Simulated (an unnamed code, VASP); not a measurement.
# Two plane-wave programs on BaAl2B4

```
Ba Al B
1.0
     3.18111    0.00000    0.00000
    -1.59056    2.75492    0.00000
     0.00000    0.00000   10.30288
Ba Al B
1 2 4
Direct
  0.00000 0.00000 0.00000
  0.00000 0.00000 0.62486
  0.00000 0.00000 0.37514
  0.33333 0.66667 0.75892
  0.66667 0.33333 0.75892
  0.66667 0.33333 0.24108
  0.33333 0.66667 0.24108
```

Alike in both runs: functional PBE; k mesh 15 × 15 × 4; occupations gaussian, width 0.1 eV; no spin polarisation.

The unnamed code relaxed the structure, and its values are those at the end. VASP's run is a single point on that final structure, the one shown.

```csv
,VASP,unnamed code
version,VASP 6.6.1,unnamed code
potentials or method,"VASP PAW PBE potentials, release 64 (Ba_sv, Al, B_h)","scalar-relativistic, plane waves, PAW"
plane-wave cutoff (eV),1230,420
valence electrons in the cell,28,28
```

|  | VASP | unnamed code | unnamed code less VASP |
| --- | --- | --- | --- |
| gap on the k mesh at the Fermi level (eV) | none | none | - |
| pressure (GPa) | 1.4 | 0.0 | -1.38 |
| rms of the force components (eV/Å) | 0.033 | 0.000 | -0.0326 |

A gap of «none» marks a metal or a gap that the smearing closes. With one functional, cell and mesh, what is left measures potentials, basis and numerics.

Neither program's run includes spin-orbit coupling.

How long it took:

|  | unnamed code | VASP |
| --- | --- | --- |
| wall time | 53 s | not given |
| run on | 1 thread | 1 core |
| processor | Arm Neoverse V2 | Intel Xeon Platinum 8259CL (Skylake/Cascade Lake) |
| launch command | `dft run input.yaml --threads 1 --pin off --max-ram 2048MiB --backend cpu --events-out ev --progress --plain --runs-dir out` | `mpirun -np 1 vasp_std > vasp.out` |

Each run was timed once on a shared host, so it is rough. The unnamed code's time covers its whole relaxation, of 5 steps. The unnamed code was a development build.
